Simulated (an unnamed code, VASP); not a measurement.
**Two plane-wave programs on C**

File INCAR:

```
PREC     = Accurate       # precision mode
ENCUT    = 520            # plane-wave cutoff, eV
EDIFF    = 1E-6           # SCF threshold, eV
ISMEAR   = 0              # smearing method
SIGMA    = 0.15           # smearing width, eV
LREAL    = False          # projectors in reciprocal space
LASPH    = True           # aspherical terms in the spheres
NELM     = 100            # most SCF steps
ALGO     = Normal         # electronic algorithm
ISIF     = 2              # what is computed and relaxed
LWAVE    = False          # write WAVECAR
LCHARG   = False          # write CHGCAR
GGA      = PS             # functional
IVDW     = 12             # dispersion correction
NBANDS   = 11             # bands
```

KPOINTS

```
Automatic mesh
0
Gamma
  21 21 12
```

The input POSCAR:

```
C
1.0
    2.4166153542      0.0000000000      0.0000000000
   -1.2083076771      2.0928502879      0.0000000000
    0.0000000000      0.0000000000      3.4705398879
C
2
Direct
    0.3286349562      0.6572699123      0.0000000000
    0.6713650438      0.3427300877      0.0000000000
```

Input for the unnamed code:

```yaml
crystal:
  lattice:
    - [2.4166153542, 0.0, 0.0]
    - [-1.2083076771, 2.0928502879, 0.0]
    - [0.0, 0.0, 3.4705398879]
  atoms:
    - { symbol: C, position: [0.3286349562, 0.6572699123, 0.0] }
    - { symbol: C, position: [0.6713650438, 0.3427300877, 0.0] }
basis:
  ecutwfc: 520.0
kpoints:
  mp_grid: { grid: [21, 21, 12] }
hamiltonian:
  xc: pbesol
  pseudopotentials: { kind: paw, paw: { folder: soft_1 } }
  dispersion: d3bj
scf:
  occupations: { method: gaussian, width: 0.15 }
output:
  forces: true
  stress: true
  eigenvalues: true
```

Change from the starting cell: mode 6 frozen in at -0.020 Å, equal normal strain along x, y and z -0.0167.

Alike in both runs: task single point; functional PBEsol; dispersion D3(BJ); k mesh 21 × 21 × 12; occupations gaussian, width 0.15 eV; no spin polarisation.

```csv
,VASP,unnamed code
version,VASP 6.6.1,unnamed code
potentials or method,"VASP PAW PBE potentials, release 64 (C)","scalar-relativistic, plane waves, PAW"
plane-wave cutoff (eV),520,520
valence electrons in the cell,8,8
```

|  | VASP | unnamed code | unnamed code less VASP |
| --- | --- | --- | --- |
| gap on the k mesh at the Fermi level (eV) | none | none | - |
| pressure (GPa) | 17.1 | 16.4 | -0.73 |
| traceless stress, the component that is largest in VASP (GPa) | -16.80 | -15.97 | +0.831 |
| rms of the force components (eV/Å) | 1.352 | 1.351 | -0.0008 |

VASP's potentials were made for PBE, not for PBEsol, and the unnamed code warns of the same on its side. Atom by atom the forces differ by 0.001 eV/Å (rms over components). A gap of «none» marks a metal or a gap that the smearing closes.

Run times:

|  | unnamed code | VASP |
| --- | --- | --- |
| wall time | 19 s | not given |
| run on | 1 thread | 1 core |
| processor | Arm Neoverse N1 | Intel Xeon Platinum 8259CL (Skylake/Cascade Lake) |
| launch command | `dft run input.yaml --threads 1 --pin off --max-ram 2048MiB --backend cpu --events-out ev --progress --plain --runs-dir out` | `mpirun -np 1 vasp_std > vasp.out` |

Each time is that of a single run on a shared host, so it is rough. A run may also have computed things that aren't shown. The unnamed code was a development build. These times show the scale of the cost.
